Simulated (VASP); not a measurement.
# TeWSe in VASP: notebook

TeWSe is run at these levels: PBE+D3(BJ); tasks: single point.

Everything below comes from runs of VASP 6.6.1. Logs are shortened: lines on timing, memory, paths and dates and some standing lists are left out, and cuts for length are marked.

## Step 1: The cell of the first run

The cell holds a slab with vacuum, 3 atoms: a = 3.230 Å, b = 3.230 Å, c = 32.000 Å, α = 90.00°, β = 90.00°, γ = 120.00°.

## Step 2: Single point, PBE+D3(BJ)

INCAR reads:

```
ALGO = Normal
DIPOL = 0.5 0.5 0.500
EDIFF = 1E-6
ENCUT = 400
GGA = PE
GGA_COMPAT = F
IDIPOL = 3
ISIF = 2
ISMEAR = 0
IVDW = 12
LASPH = T
LCHARG = T
LDIPOL = T
LELF = T
LREAL = F
LVACPOTAV = T
LVHAR = T
LWAVE = F
NBANDS = 20
NELM = 120
NELMDL = -8
PREC = Accurate
SIGMA = 0.01
```

KPOINTS reads:

```
k-points
0
Gamma
  12 12 1
```

POSCAR reads:

```
TeWSe
1.0
    3.2300000000      0.0000000000      0.0000000000
   -1.6150000000      2.7972620542      0.0000000000
    0.0000000000      0.0000000000     32.0000000000
W Se Te
1 1 1
Direct
    0.0000000000      0.0000000000      0.5032505134
    0.3333333333      0.6666666667      0.5538047332
    0.6666666667      0.3333333333      0.4428359832
```

Potentials or basis: VASP PAW PBE potentials, release 64 (W_sv, Se, Te).

Launch:

```bash
$ cat potpaw_PBE.64/W_sv/POTCAR potpaw_PBE.64/Se/POTCAR potpaw_PBE.64/Te/POTCAR > POTCAR
$ mpirun -np 1 vasp_std > vasp.out
```

OUTCAR:

```text
EDIFF = 1E-6
   ENCUT = 400
   GGA = PE
   ISIF = 2
   ISMEAR = 0
   IVDW = 12
   LASPH = T
   LREAL = F
   NELM = 120
   NELMDL = -8
   PREC = Accurate
 IVDW          = 12

 ion  position               nearest neighbor table
   1  0.000  0.000  0.503-   2 2.47   2 2.47   2 2.47   3 2.69   3 2.69   3 2.69
   2  0.333  0.667  0.554-   1 2.47   1 2.47   1 2.47
   3  0.667  0.333  0.443-   1 2.69   1 2.69   1 2.69

  LATTYP: Found a hexagonal cell.
 ALAT       =     3.2300000000
 C/A-ratio  =     9.9071207430

  Lattice vectors:

 A1 = (   3.2300000000,   0.0000000000,   0.0000000000)
 A2 = (  -1.6150000000,   2.7972620542,   0.0000000000)
 A3 = (   0.0000000000,   0.0000000000,  32.0000000000)

Analysis of symmetry for initial positions (statically):
=====================================================================
 Subroutine PRICEL returns:
 Original cell was already a primitive cell.

 Routine SETGRP: Setting up the symmetry group for a
 hexagonal supercell.

 Subroutine GETGRP returns: Found  6 space group operations
 (whereof  6 operations were pure point group operations)
 out of a pool of 24 trial point group operations.

The static configuration has the point symmetry C_3v.

Analysis of symmetry for dynamics (positions and initial velocities):
=====================================================================
 Subroutine PRICEL returns:
 Original cell was already a primitive cell.

 Routine SETGRP: Setting up the symmetry group for a
 hexagonal supercell.

 Subroutine GETGRP returns: Found  6 space group operations
 (whereof  6 operations were pure point group operations)
 out of a pool of 24 trial point group operations.

The dynamic configuration has the point symmetry C_3v.

 Subroutine INISYM returns: Found  6 space group operations
 (whereof  6 operations are pure point group operations),
 and found     1 'primitive' translations

----------------------------------------------------------------------------------------

                                     Primitive cell

  volume of cell :     289.1250

  direct lattice vectors                    reciprocal lattice vectors
     3.230000000  0.000000000  0.000000000     0.309597523  0.178746213  0.000000000
    -1.615000000  2.797262054  0.000000000     0.000000000  0.357492427  0.000000000
     0.000000000  0.000000000 32.000000000     0.000000000  0.000000000  0.031250000

  length of vectors
     3.230000000  3.230000000 32.000000000     0.357492427  0.357492427  0.031250000

  position of ions in fractional coordinates (direct lattice)
     0.000000000  0.000000000  0.503250513
     0.333333333  0.666666667  0.553804733
     0.666666667  0.333333333  0.442835983

  ion indices of the primitive-cell ions
   primitive index   ion index
                 1           1
                 2           2
                 3           3

----------------------------------------------------------------------------------------

 KPOINTS: k-points

Automatic generation of k-mesh.
 Grid dimensions read from file:
 generate k-points for:   12   12    1

 Generating k-lattice:

  Cartesian coordinates                     Fractional coordinates (reciprocal lattice)
     0.025799794  0.014895518  0.000000000     0.083333333 -0.000000000  0.000000000
     0.000000000  0.029791036  0.000000000     0.000000000  0.083333333  0.000000000
     0.000000000  0.000000000  0.031250000     0.000000000  0.000000000  1.000000000

  Length of vectors
     0.029791036  0.029791036  0.031250000

  Shift w.r.t. Gamma in fractional coordinates (k-lattice)
     0.000000000  0.000000000  0.000000000

 Subroutine IBZKPT returns following result:
 ===========================================

 Found     19 irreducible k-points:

 Following reciprocal coordinates:
            Coordinates               Weight
  0.000000  0.000000  0.000000      1.000000
  0.083333  0.000000  0.000000      6.000000
  0.166667  0.000000  0.000000      6.000000
  0.250000  0.000000  0.000000      6.000000
  0.333333  0.000000  0.000000      6.000000
  0.416667 -0.000000  0.000000      6.000000
[... 11 lines left out ...]
  0.333333  0.250000  0.000000     12.000000
  0.333333  0.333333  0.000000      2.000000
   k-points           NKPTS =     19   k-points in BZ     NKDIM =     19   number of bands    NBANDS=     20
   number of dos      NEDOS =    301   number of ions     NIONS =      3
   total plane-waves  NPLWV = 120960
   dimension x,y,z NGX =    24 NGY =   24 NGZ =  210
   dimension x,y,z NGXF=    48 NGYF=   48 NGZF=  420
   ions per type =               1   1   1
   NGX,Y,Z   is equivalent  to a cutoff of  12.35, 12.35, 10.91 a.u.
   NGXF,Y,Z  is equivalent  to a cutoff of  24.71, 24.71, 21.82 a.u.
 SYSTEM =  unknown system
   PREC   = accura    normal or accurate (medium, high low for compatibility)
   ISTART =      0    job   : 0-new  1-cont  2-samecut
   ICHARG =      2    charge: 1-file 2-atom 10-const
   ISPIN  =      1    spin polarized calculation?
   LNONCOLLINEAR =      F non collinear calculations
   LSORBIT =      F    spin-orbit coupling
   LASPH  =      T    aspherical Exc in radial PAW
   ENCUT  =  400.0 eV  29.40 Ry    5.42 a.u.   5.27  5.27 52.18*2*pi/ulx,y,z
   NELM   =    120;   NELMIN=  2; NELMDL= -8     # of ELM steps
   EDIFF  = 0.1E-05   stopping-criterion for ELM
   LREAL  =      F    real-space projection
   EDIFFG = 0.1E-04   stopping-criterion for IOM
   NSW    =      0    number of steps for IOM
   IBRION =     -1    ionic relax: 0-MD 1-quasi-New 2-CG
   NFREE  =      0    steps in history (QN), initial steepest desc. (CG)
   ISIF   =      2    stress and relaxation
   ISYM   =      2    0-nonsym 1-usesym 2-fastsym
   POTIM  = 0.5000    time-step for ionic-motion
   TEBEG  =    0.0;   TEEND  =   0.0 temperature during run
   PSTRESS=    0.0 pullay stress
   NELECT =      26.0000    total number of electrons
   NUPDOWN=      -1.0000    fix difference up-down
   EMIN   =  10.00;   EMAX   =-10.00  energy-range for DOS
   EFERMI =   0.00;   METHOD = LEGACY
   ISMEAR =     0;   SIGMA  =   0.01  broadening in eV -4-tet -1-fermi 0-gaus
   EFERMI_NEDOS =   21; number of points for ismear=-14 and -15
   IALGO  =     38    algorithm
   IMIX   =      4    mixing-type and parameters
     AMIX     =   0.40;   BMIX     =  1.00
     AMIX_MAG =   1.60;   BMIX_MAG =  1.00
  volume/ion in A,a.u.               =      96.38       650.37
  Fermi-wavevector in a.u.,A,eV,Ry     =   0.733450  1.386020  7.319246  0.537949
  Thomas-Fermi vector in A             =   1.826162
   LORBIT       =      0    0 simple, 1 ext, 2 COOP (PROOUT), +10 PAW based schemes
   GGA     = PE    functional components
   LHFCALC =     F    Hartree Fock is set to
   AEXX    =    0.0000 exact exchange contribution
   IVDW    =    12    specifies the selected vdW correction
   LEPSILON=     F    determine dielectric tensor
   LRPA    =     F    only Hartree local field effects (RPA)
 non-spin polarized calculation
 Gauss-broadening in eV      SIGMA  =   0.01
  energy-cutoff  :      400.00
  volume of cell :      289.13
 maximum number of plane-waves:      5281
 NGX is ok and might be reduce to    24
   NGX = 11   NGY = 11   NGZ =105

 number of electron      26.0000006 magnetization

 dipolmoment           0.000000      0.000000      0.029907 electrons x Angstroem

 Free energy of the ion-electron system (eV)
  ---------------------------------------------------
  ext. energy  EPLUGINS =         0.00000000
  ---------------------------------------------------
  free energy    TOTEN  =       -19.52329115 eV

  energy without entropy =      -19.52329115  energy(sigma->0) =      -19.52329115

 E-fermi :  -1.3183     XC(G=0):  -2.7682

 val. band max:       -1.4552042655   @ k =   0.3333   0.3333   0.0000
 cond. band min:      -1.1446650938   @ k =   0.2500   0.2500   0.0000
 fundamental gap:      0.3105391717
 Fermi energy:        -1.3182600725

 k-point     1 :       0.0000    0.0000    0.0000
  band No.  band energies     occupation
      1     -75.7602      2.00000
      2     -40.0819      2.00000
      3     -39.9226      2.00000
      4     -39.9226      2.00000
      5     -16.8260      2.00000
      6     -15.4301      2.00000
[... 12 lines left out ...]
     19       3.1103      0.00000
     20       3.1960      0.00000

 k-point     2 :       0.0833    0.0000    0.0000
  band No.  band energies     occupation
      1     -75.7593      2.00000
      2     -40.0780      2.00000
      3     -39.9423      2.00000
      4     -39.9272      2.00000
      5     -16.7093      2.00000
      6     -15.3428      2.00000
[... 12 lines left out ...]
     19       2.7977      0.00000
     20       2.9900      0.00000

 k-point     3 :       0.1667    0.0000    0.0000
  band No.  band energies     occupation
      1     -75.7567      2.00000
      2     -40.0676      2.00000
      3     -39.9954      2.00000
      4     -39.9397      2.00000
      5     -16.3799      2.00000
      6     -15.0787      2.00000
[... 12 lines left out ...]
     19       3.1391      0.00000
     20       3.2147      0.00000

 k-point     4 :       0.2500    0.0000    0.0000
  band No.  band energies     occupation
      1     -75.7532      2.00000
      2     -40.0689      2.00000
      3     -40.0516      2.00000
      4     -39.9567      2.00000
      5     -15.9072      2.00000
      6     -14.6274      2.00000
[... 314 lines left out ...]
 k-point    18 :       0.3333    0.2500    0.0000
  band No.  band energies     occupation
      1     -75.7450      2.00000
      2     -40.1577      2.00000
      3     -40.0754      2.00000
      4     -40.0184      2.00000
      5     -14.6937      2.00000
      6     -12.5745      2.00000
[... 12 lines left out ...]
     19       5.0974      0.00000
     20       5.7782      0.00000

 k-point    19 :       0.3333    0.3333    0.0000
  band No.  band energies     occupation
      1     -75.7446      2.00000
      2     -40.1267      2.00000
      3     -40.1183      2.00000
      4     -40.0165      2.00000
      5     -14.6150      2.00000
      6     -12.3992      2.00000
[... 12 lines left out ...]
     19       5.7541      0.00000
     20       6.1491      0.00000

------------------------ aborting loop because EDIFF is reached ----------------------------------------

 Edisp (eV)   -1.20478

 E8    (eV) :    -0.5882

  FORCE on cell =-STRESS in cart. coord.  units (eV):
  Direction    XX          YY          ZZ          XY          YZ          ZX
  --------------------------------------------------------------------------------------
  -------------------------------------------------------------------------------------
  Total       4.87119     4.87119     5.19975     0.00000     0.00000     0.00000
  in kB      26.99354    26.99354    28.81423     0.00000     0.00000     0.00000
  external pressure =       27.60 kB  Pullay stress =        0.00 kB

 VOLUME and BASIS-vectors are now :
 -----------------------------------------------------------------------------
  energy-cutoff  :      400.00
  volume of cell :      289.13
      direct lattice vectors                 reciprocal lattice vectors
     3.230000000  0.000000000  0.000000000     0.309597523  0.178746213  0.000000000
    -1.615000000  2.797262054  0.000000000     0.000000000  0.357492427  0.000000000
     0.000000000  0.000000000 32.000000000     0.000000000  0.000000000  0.031250000

 POSITION                                       TOTAL-FORCE (eV/Angst)
 -----------------------------------------------------------------------------------
      0.00000      0.00000     16.10402         0.000000      0.000000     -0.203737
     -0.00000      1.86484     17.72175        -0.000000     -0.000000      1.581987
      1.61500      0.93242     14.17075         0.000000      0.000000     -1.378250
 -----------------------------------------------------------------------------------
    total drift:                                0.000000     -0.000000     -0.000223

  FREE ENERGIE OF THE ION-ELECTRON SYSTEM (eV)
  ---------------------------------------------------
  free  energy   TOTEN  =       -20.7280724877 eV

  energy  without entropy=      -20.7280724877  energy(sigma->0) =      -20.72807249

 vacuum level on the upper side and lower side of the slab         3.086         2.487
```

Run time: 2.9 min. Hardware: 1 thread of Intel Xeon 8481C, shared host; peak memory 0.38 GiB.

Results:

* Free energy: -20.7281 eV
* Largest force: 1.582 eV/Å
* Band gap on the k mesh: 0.31 eV (least direct gap 0.47 eV)
* Dispersion energy per atom: -0.402 eV

Forces in eV/Å, atoms in the order of the input:
```
W    0.000  0.000 -0.204
Se   0.000  0.000  1.582
Te   0.000  0.000 -1.378
```

Caveat: spin-orbit coupling is left out, which moves the levels of the heavy elements.

## Step 3: Single point, PBE+D3(BJ)

This run uses another cell than the first one.

INCAR reads:

```
SYSTEM = TeWSe
PREC = Accurate
ENCUT = 400
EDIFF = 1E-6
ISMEAR = 0
SIGMA = 0.01
LREAL = .FALSE.
LASPH = .TRUE.
NELM = 120
ALGO = Normal
ISIF = 2
LWAVE = .FALSE.
LCHARG = .TRUE.
LDIPOL = .TRUE.
IDIPOL = 3
DIPOL = 0.5 0.5 0.500
GGA = PE
IVDW = 12
LELF = .TRUE.
LVHAR = .TRUE.
LVACPOTAV = .TRUE.
NBANDS = 20
GGA_COMPAT = .FALSE.
NELMDL = -8
```

KPOINTS reads:

```
regular mesh
0
G
  12 12 1
  0 0 0
```

POSCAR reads:

```
TeWSe
1.0
    3.1740000000      0.0000000000      0.0000000000
   -1.5870000000      2.7487646316      0.0000000000
    0.0000000000      0.0000000000     32.0000000000
W Se Te
1 1 1
Direct
    0.0000000000      0.0000000000      0.5033588075
    0.3333333333      0.6666666667      0.5550234832
    0.6666666667      0.3333333333      0.4416172332
```

Potentials or basis: VASP PAW PBE potentials, release 64 (W_sv, Se, Te).

Launch:

```bash
$ cat potpaw_PBE.64/W_sv/POTCAR potpaw_PBE.64/Se/POTCAR potpaw_PBE.64/Te/POTCAR > POTCAR
$ mpirun -np 1 vasp_std > vasp.out
```

It took 2.7 min on 1 thread of Intel Xeon (Emerald Rapids), shared host; peak memory 0.38 GiB.

It converged, with:

| Property | Result |
| --- | --- |
| Free energy | -20.6412 eV |
| Largest force | 1.398 eV/Å |
| Band gap on the k mesh | 0.48 eV (least direct gap 0.59 eV) |
| Dispersion energy per atom | -0.413 eV |

Forces on the atoms (eV/Å):
```
W    0.000  0.000 -0.277
Se   0.000  0.000  1.398
Te   0.000  0.000 -1.121
```

Levels at points of the mesh, in eV from the valence-band top:
| k point | band 10 | band 11 | band 12 | band 13 | band 14 | band 15 | band 16 | band 17 |
| --- | --- | --- | --- | --- | --- | --- | --- | --- |
| (0.00, 0.00, 0.00) | -2.56 | -1.39 | -0.11 | -0.11 | 2.19 | 2.19 | 3.22 | 4.15 |
| (0.50, 0.00, 0.00) | -3.07 | -2.78 | -2.11 | -0.23 | 1.66 | 2.56 | 4.00 | 4.22 |

Caveat: spin-orbit coupling is left out, which moves the levels of the heavy elements.
